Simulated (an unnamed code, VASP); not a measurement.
**One calculation of Hg2SeO, two programs**

POSCAR

```
Hg2SeO
1.0
    4.1555135771      0.0000000000      0.0000000000
    0.0000000000      4.1555135771      0.0000000000
    0.0000000000      0.0000000000      5.6189656473
O Hg Se
1 2 1
Direct
    0.0000000000      0.0000000000      0.0000000000
    0.0000000000      0.5000000000      0.8050886550
    0.5000000000      0.0000000000      0.1949113450
    0.5000000000      0.5000000000      0.5000000000
```

INCAR.step1

```
SYSTEM = Hg2SeO
  ALGO = Normal
  EDIFF = 1E-4
  ENCUT = 520
  GGA = PE
  ISMEAR = -1
  LASPH = .True.
  LCHARG = .False.
  LREAL = .False.
  LWAVE = .True.
  NBANDS = 26
  NELM = 80
  PREC = Accurate
  SIGMA = 0.02
```

The input INCAR.step2:

```
SYSTEM = Hg2SeO
  ALGO = Normal
  EDIFF = 1E-6
  ENCUT = 520
  ISIF = 2
  ISMEAR = -1
  ISTART = 1
  LASPH = .True.
  LCHARG = .False.
  LMIXTAU = .True.
  LREAL = .False.
  LWAVE = .False.
  METAGGA = R2SCAN
  NBANDS = 26
  NELM = 80
  PREC = Accurate
  SIGMA = 0.02
```

Contents of KPOINTS:

```
k-points
0
Gamma
  6 6 4
  0 0 0
```

Input for the unnamed code:

```yaml
crystal:
  lattice:
    - [4.1555135771, 0.0, 0.0]
    - [0.0, 4.1555135771, 0.0]
    - [0.0, 0.0, 5.6189656473]
  atoms:
    - { symbol: O, position: [0.0, 0.0, 0.0] }
    - { symbol: Hg, position: [0.0, 0.5, 0.805088655] }
    - { symbol: Se, position: [0.5, 0.5, 0.5] }
    - { symbol: Hg, position: [0.5, 0.0, 0.194911345] }
kpoints:
  mp_grid: { grid: [6, 6, 4] }
hamiltonian:
  xc: r2scan
scf:
  occupations: { method: fermi_dirac, width: 0.02 }
  n_extra_bands: 5
output:
  forces: true
  stress: true
  eigenvalues: true
```

Alike in both runs: task single point; functional r2SCAN; k mesh 6 × 6 × 4; occupations fermi-dirac, width 0.02 eV; no spin polarisation.

|  | VASP | unnamed code |
| --- | --- | --- |
| version | VASP 6.6.1 | unnamed code |
| potentials or method | VASP PAW PBE potentials, release 64 (O, Hg, Se) | plane waves, PAW |
| plane-wave cutoff (eV) | 520 | 500 |
| valence electrons in the cell | 36 | 62 |

VASP gave:

| Property | Result |
| --- | --- |
| pressure (GPa) | -3.0 |
| rms of the force components (eV/Å) | 0.034 |

Q: Which values does the unnamed code return?

A: Pressure (GPa): -3.5; rms of the force components (eV/Å): 0.018.

VASP's potentials were made for PBE, not for r2SCAN. VASP's potentials hold 36 valence electrons a cell and the unnamed code's 62, so a difference there can come from the potentials and not from the codes.

Spin-orbit coupling is off throughout.

Cost of the runs:

- unnamed code: 10 s of wall time on 2 threads of an Arm Neoverse V2, started by `dft run input.yaml --threads 2 --pin off --max-ram 2764MiB --backend cpu --events-out ev --progress --plain --runs-dir out`.

Each run was timed once on a host shared with other jobs, which can slow it. A run may also have computed things that aren't shown. The unnamed code was a development build. These times show the scale of the cost.
